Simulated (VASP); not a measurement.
# Co: single point with PBE

Crystal: Co.

```
Co
1.0
     2.44353    0.00000    0.00000
    -1.22176    2.11616    0.00000
     0.00000    0.00000    3.94858
Co
2
Direct
  0.33333 0.66667 0.25000
  0.66667 0.33333 0.75000
```

```
Program             : VASP 6.6.1
Task                : single point
Functional          : PBE
Potentials or basis : VASP PAW PBE potentials, release 64 (Co_sv)
Cutoff              : 690 eV
k mesh              : 21 × 21 × 10
Occupations         : gaussian, width 0.1 eV
Spin                : collinear spin, ferromagnetic start
Starting moments    : [1.86, 1.86] μB
```

```yaml
Pressure: 13.4 GPa
Net_moment: 3.11 μB per cell
Site_moments: Co +1.62 μB
Valence_electrons_inside_the_program's_atomic_spheres: Co 15.11
```

Levels at points of the mesh, in eV from the Fermi level:
Spin up:
```
           k point  band 15  band 16  band 17  band 18  band 19  band 20  band 21  band 22
(0.00, 0.00, 0.00)    -2.32    -1.94    -1.94    -0.72    -0.72    -0.18     6.90    22.33
(0.00, 0.00, 0.50)    -2.75    -2.75    -1.06    -1.06    -1.06    -1.06    15.67    15.67
```
Spin down:
```tsv
k point	band 13	band 14	band 15	band 16	band 17	band 18
(0.00, 0.00, 0.00)	-1.08	-0.68	-0.68	-0.24	-0.22	-0.22
(0.00, 0.00, 0.50)	-1.16	-1.16	-1.16	-1.16	0.76	0.76
```

It took 3.7 min on 1 thread of Intel(R) Xeon(R) Platinum 8559C (Emerald Rapids), on a shared host, peak memory 0.41 GiB.

Caveat: the cell stands under pressure.
